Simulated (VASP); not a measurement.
A run of VASP 6.6.1 is set up as follows.

Contents of INCAR:

```
SYSTEM = CdSe
  ALGO = Normal
  EDIFF = 1E-6
  ENCUT = 520
  GGA = PE
  ISIF = 2
  ISMEAR = 0
  LASPH = .TRUE.
  LCHARG = .FALSE.
  LREAL = .FALSE.
  LWAVE = .FALSE.
  NBANDS = 26
  NELM = 80
  PREC = Accurate
  SIGMA = 0.05
```

Contents of KPOINTS:

```
k-points
0
G
  6 6 4
  0 0 0
```

The input POSCAR:

```
CdSe
1.0
    4.2984999142      0.0000000000      0.0000000000
   -2.1492499571      3.7226101239      0.0000000000
    0.0000000000      0.0000000000      7.0152000000
Cd Se
2 2
Direct
    0.5619789828      0.3333333333     -0.0320732125
    0.3333333333      0.6666666667      0.5000000000
    0.6666666667      0.3333333333      0.3750000000
    0.3333333333      0.6666666667      0.8750000000
```

Potentials or basis: VASP PAW PBE potentials, release 64 (Cd, Se).

Command:

```bash
$ cat potpaw_PBE.64/Cd/POTCAR potpaw_PBE.64/Se/POTCAR > POTCAR
$ mpirun -np 1 vasp_std > vasp.out
```

(1) Estimate the largest force.

(2) What does it give for the pressure?

Answers

(1) 5.453 eV/Å.

(2) 7.1 GPa.

Caveat: the cell differs from its parent crystal (atom 1 (Cd) moved by (-0.450, -0.225) A along x and z); the stress differs along the axes, from 3 to 11 GPa; forces of over 1 eV/Å act on the atoms, so gaps and moduli don't describe the material at rest.

Timing: the PBE single point behind this (4 atoms in its input) needed 2 min of wall time on one MPI rank of Intel Xeon Platinum 8488C (Sapphire Rapids). The host was shared, so the time is rough.
